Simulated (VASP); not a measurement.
Set up this calculation in VASP 6.6.1, as the native input.

```
Task                   : single point
Functional             : PBEsol
Potentials or basis    : VASP PAW PBE potentials, release 64 (Co, W_sv)
Cutoff                 : 520 eV
k mesh                 : 12 × 12 × 12
Occupations            : gaussian, width 0.15 eV
Spin                   : no spin polarisation
Dipole correction      : no
Further INCAR settings : ALGO = Fast; EDIFF = 1e-06; NBANDS = 34
```

The structure of CoW3 lies in POSCAR:

```
CoW3
1.0
    3.8582449849      0.0000000000      0.0000000000
    0.0000000000      3.8582449849      0.0000000000
    0.0000000000      0.0000000000      3.8582449849
Co W
1 3
Direct
    0.0000000000      0.0000000000      0.0000000000
    0.0000000000      0.5000000000      0.5362859281
    0.5000000000      0.0000000000      0.5000000000
    0.5000000000      0.5000000000      0.0000000000
```

This cell differs from its parent crystal: atom 2 (W) moved +0.140 Å along Cartesian [0 0 1].

The input as run:

INCAR

```
SYSTEM = CoW3
ALGO     = Fast           ! electronic algorithm
EDIFF    = 1E-6           ! SCF threshold, eV
ENCUT    = 520            ! plane-wave cutoff, eV
GGA      = PS             ! functional
ISIF     = 2              ! what is computed and relaxed
ISMEAR   = 0              ! smearing method
LASPH    = .TRUE.         ! aspherical terms in the spheres
LCHARG   = .FALSE.        ! write CHGCAR
LREAL    = .FALSE.        ! projectors in reciprocal space
LWAVE    = .FALSE.        ! write WAVECAR
NBANDS   = 34             ! bands
NELM     = 80             ! most SCF steps
PREC     = Accurate       ! precision mode
SIGMA    = 0.15           ! smearing width, eV
```

KPOINTS

```
k-points
0
G
  12 12 12
  0 0 0
```

Potentials or basis: VASP PAW PBE potentials, release 64 (Co, W_sv).

Command:

```sh
$ cat potpaw_PBE.64/Co/POTCAR potpaw_PBE.64/W_sv/POTCAR > POTCAR
$ mpirun -np 1 vasp_std > vasp.out
```

It gave:

```json
{
 "Pressure": "2.1 GPa",
 "Largest force": "1.909 eV/Å",
 "Band gap on the k mesh": "zero (an odd number of electrons rules out a gap without spin polarisation)"
}
```

Caveat: the cell differs from its parent crystal (atom 2 (W) moved +0.140 Å along Cartesian [0 0 1]); the PAW data sets were made with another functional, which shifts forces and pressure a little; spin-orbit coupling is left out, which moves the levels of the heavy elements; the run has no spin polarisation.

Wall time 25 min on 1 thread of Intel Xeon 8259CL, on a shared host, peak memory 0.61 GiB.
